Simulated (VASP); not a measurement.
# ZrN: electric field gradients with PBEsol

The system is ZrN.

```
Zr N
1.0
     0.00000    2.28423    2.32991
     2.28423    0.00000    2.32991
     2.28423    2.28423    0.00000
Zr N
1 1
Direct
  0.00000 0.00000 0.00000
  0.50000 0.50000 0.50000
```

This cell differs from its parent crystal: zz strain of +2 %.

```json
{
  "Program": "VASP 6.6.1",
  "Task": "electric field gradients",
  "Functional": "PBEsol",
  "Potentials or basis": "VASP PAW PBE potentials, release 64 (Zr_sv, N)",
  "Cutoff": "520 eV",
  "k mesh": "9 × 9 × 9",
  "Occupations": "fermi-dirac, width 0.01 eV",
  "Spin": "no spin polarisation",
  "Dipole correction": "no",
  "Further INCAR settings": "ALGO = Normal; EDIFF = 1e-08; NBANDS = 16"
}
```

| Property | Result |
| --- | --- |
| Pressure | -7.1 GPa |
| Band gap on the k mesh | zero (an odd number of electrons rules out a gap without spin polarisation) |
| Largest electric field gradient by atom | Zr +33.9; N +7.1 V/Å² |

Stress tensor (GPa, compression positive):
```
 -4.79   0.00   0.00
  0.00  -4.79   0.00
  0.00   0.00 -11.84
```

Levels at points of the mesh, in eV from the Fermi level:
```tsv
k point	band 5	band 6	band 7	band 8	band 9	band 10	band 11	band 12	band 13	band 14
(0.00, 0.00, 0.00)	-16.16	-2.67	-2.58	-2.58	-0.54	-0.33	-0.33	1.36	1.69	2.87
```

Electric field gradients, principal values (V/Å²):
```
atom    least   middle  greatest (by size)
1 Zr  -16.959  -16.959              33.918
 2 N   -3.551   -3.554               7.105
```

Run time: 22 s on 1 thread of AMD EPYC 7R13 Processor (Zen 3) (shared host), peak memory 0.13 GiB.

Caveat: the cell differs from its parent crystal (zz strain of +2 %); the stress differs along the axes, from -12 to -5 GPa; without QUAD_EFG the Cq values of the log hold for a quadrupole moment of 1 mb, not for the nuclei; the PAW data sets were made with another functional, which shifts forces and pressure a little; an odd number of electrons without spin polarisation forces a metal; a magnetic or distorted state may lie lower.
